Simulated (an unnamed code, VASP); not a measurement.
**One calculation of GaCo3Pb, two programs**

Contents of INCAR:

```
ALGO = Normal ; EDIFF = 1E-7
EDIFFG = -0.04 ; ENCUT = 600
GGA = PE ; IBRION = 2
ISIF = 3 ; ISMEAR = 0
ISPIN = 2 ; LASPH = T
LCHARG = F ; LMAXMIX = 4
LORBIT = 11 ; LREAL = F
LWAVE = F ; MAGMOM = 0 0.86 0.86 0.86 0
NELM = 150 ; NSW = 90
PREC = Accurate ; SIGMA = 0.1
```

The input KPOINTS:

```
k-points
0
Gamma
  4 4 4
```

Contents of POSCAR:

```
GaCo3Pb
1.0
    4.2063572436      0.0000000000      0.0000000000
    0.0000000000      4.2063572436      0.0000000000
    0.0000000000      0.0000000000      4.2063572436
Ga Co Pb
1 3 1
Direct
    0.0000000000      0.0000000000      0.0000000000
    0.0000000000      0.5000000000      0.5000000000
    0.5000000000      0.0000000000      0.5000000000
    0.5000000000      0.5000000000      0.0000000000
    0.5000000000      0.5000000000      0.5000000000
```

Input for the unnamed code:

```yaml
crystal:
  lattice:
    - [4.2063572436, 0.0, 0.0]
    - [0.0, 4.2063572436, 0.0]
    - [0.0, 0.0, 4.2063572436]
  atoms:
    - { symbol: Ga, position: [0.0, 0.0, 0.0] }
    - { symbol: Co, position: [0.0, 0.5, 0.5], spin: 0.86 }
    - { symbol: Co, position: [0.5, 0.0, 0.5], spin: 0.86 }
    - { symbol: Co, position: [0.5, 0.5, 0.0], spin: 0.86 }
    - { symbol: Pb, position: [0.5, 0.5, 0.5] }
basis:
  ecutwfc: 420
kpoints:
  mp_grid: { grid: [4, 4, 4] }
hamiltonian:
  xc: pbe
scf:
  occupations: { method: gaussian, width: 0.1 }
  lower_state_search: "off"
output:
  forces: true
  stress: true
  eigenvalues: true
  populations: true
magnetization:
  spin_polarized: true
relax:
  adjacent_minimum: "off"
  f_tol: 0.04
  max_steps: 70
  cell: { stress_tol: 0.4 }
```

Alike in both runs: task relaxation of cell and atoms; functional PBE; k mesh 4 × 4 × 4; occupations gaussian, width 0.1 eV; collinear spin.

|  | VASP | unnamed code |
| --- | --- | --- |
| version | VASP 6.6.1 | unnamed code |
| potentials or method | VASP PAW PBE potentials, release 64 (Ga_d, Co, Pb_d), cutoff 600 eV | scalar-relativistic, plane waves, PAW |
| valence electrons in the cell | 54 | 78 |

|  | VASP | unnamed code | unnamed code less VASP |
| --- | --- | --- | --- |
| gap on the k mesh at the Fermi level, each at its own relaxed structure (eV) | none | none | - |
| net moment per atom (μB) | 0.04 | 1.00 | +0.965 |
| size of the moment on the site where the two differ most (μB) | 0.08 | 1.67 | +1.592 |
| relaxed volume (Å³/atom) | 21.26 | 22.91 | +1.651 |
| relaxed cell length with the largest relative difference (Å) | 4.737 | 4.857 | +0.1196 |

The net moments are unlike, so the other rows may belong to different states. Site moments also hang on the region over which each program counts them. A gap of «none» marks a metal or a gap that the smearing closes. VASP's potentials hold 54 valence electrons a cell and the unnamed code's 78, so a difference there can come from the potentials and not from the codes. The unnamed code's warnings: cell relax basis refresh.

The k mesh is coarse, so the values compare programs but aren't converged. Spin-orbit coupling is off throughout. Noted on VASP's run: the volume moved by over 15 %.

Run times:

- unnamed code: 76 s of wall time on 1 thread of an Arm Neoverse V2, started by `dft run input.yaml --threads 1 --pin off --max-ram 2560MiB --backend cpu --events-out ev --progress --plain --runs-dir out`.

Each run was timed once on a host shared with other jobs, which can slow it. The unnamed code's time covers its whole relaxation, of 10 steps. The unnamed code was a development build. These times show the scale of the cost.
